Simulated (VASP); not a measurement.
# C: relaxation of cell and atoms with r2SCAN

The system is C.

```xyz
2
Lattice="1.2279 0.7089 3.4694 -1.2279 0.7089 3.4694 0.0000 -1.4179 3.4694" Properties=species:S:1:pos:R:3 pbc="T T T"
C     0.0000    0.0000    8.6743
C     0.0000    0.0000    1.7340
```

```yaml
Program: VASP 6.6.1
Task: relaxation of cell and atoms
Functional: r2SCAN
Potentials_or_basis: VASP PAW PBE potentials, release 64 (C)
Cutoff: 660 eV
k_mesh: 18 × 18 × 18
Occupations: gaussian, width 0.02 eV
Spin: no spin polarisation
Dipole_correction: no
Further_INCAR_settings: ALGO = Normal; EDIFF = 1e-07; IBRION = 2; EDIFFG = -0.005; NSW = 100; ISIF = 3
```

```
Relaxed volume                        : 9.04 Å³/atom
Relaxed cell                          : a = 3.740 Å, b = 3.740 Å, c = 3.740 Å, α = 38.35°, β = 38.35°, γ = 38.35°
Space group after relaxing (to 0.1 Å) : R-3m (No. 166)
Energy gained by relaxing             : 0.0 meV/atom
Ionic steps                           : 8
Pressure after relaxing               : 0.0 GPa
Largest force after relaxing          : 0.004 eV/Å
```

Forces in eV/Å, atoms in the order of the input:
```
C    0.000  0.000  0.004
C    0.000  0.000 -0.004
```

Stress tensor (GPa, compression positive):
```
 0.02  0.00  0.00
 0.00  0.02  0.00
 0.00  0.00 -0.07
```

Final structure:
```
C
1.0
     1.22818    0.70909    3.46026
    -1.22818    0.70909    3.46026
     0.00000   -1.41818    3.46026
C
2
Direct
  0.83334 0.83334 0.83334
  0.16666 0.16666 0.16666
```

Run time: 56 min on 1 thread of Intel(R) Xeon(R) Platinum 8559C (Emerald Rapids), with other jobs on the host, peak memory 0.25 GiB.

Caveat: the PAW data sets were made with another functional, which shifts forces and pressure a little.
